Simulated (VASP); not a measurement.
Runs of VASP 6.6.1 on AlN. It takes space group F-43m (No. 216, cubic). Conventional cell: a = 4.370 Å, b = 4.370 Å, c = 4.370 Å, α = 90.00°, β = 90.00°, γ = 90.00°. Al (site symmetry -43m) has 4 N at 1.89 Å within 2.5 Å. N (site symmetry -43m) has 4 Al at 1.89 Å within 2.5 Å. 

```csv
level,potentials or basis,k mesh,cutoff (eV),grid for exact exchange (PRECFOCK),share of exact exchange,screening parameter,gap on the mesh (eV),pressure (GPa)
LDA,"VASP PAW LDA potentials, release 64 (Al, N)",4 × 4 × 4,600,-,-,-,3.19,(b)
PBE-based screened hybrid with 20 % exact exchange,"VASP PAW PBE potentials, release 64 (Al, N)",4 × 4 × 4,520,Normal,0.2,0.2078 1/Å,4.29,0.2
PBE-based screened hybrid with 10 % exact exchange,"VASP PAW PBE potentials, release 64 (Al, N)",4 × 4 × 4,520,Normal,0.1,0.3 1/Å,3.70,(a)
r2SCAN,"VASP PAW PBE potentials, release 64 (Al, N)",4 × 4 × 4,660,-,-,-,3.91,-0.3
r2SCAN,"VASP PAW PBE potentials, release 64 (Al, N)","8 × 8 × 8, shifted",660,-,-,-,(c),-0.3
```

Alike in all rows: task single point; no spin polarisation; cell as given; smearing gaussian 0.01 eV.

Q: Estimate the missing entries.

A: (a) 2.4; (b) -3.3; (c) 4.19.

Caveats: some runs use coarse meshes; the structure was generated, so it needn't be the stable form of AlN; the PAW data sets were made with another functional, which shifts forces and pressure a little (at least some runs); a shifted mesh leaves out Γ, where band edges can lie (at least some runs).

A k mesh can miss the band edges.

Run times: 5 timed runs behind this (inputs of 2 atoms) took 2.5 s to 17 min of wall time each (median 58 s), on one MPI rank of Intel Xeon (Emerald Rapids) or Intel Xeon 8481C. Of these: LDA single point, 2.5 s; r2SCAN single point (2 runs), 31 s to 17 min each. Launch command: `mpirun -np 1 vasp_std > vasp.out`. This isn't a like-for-like benchmark. The hosts were shared with other jobs, which can slow a run.
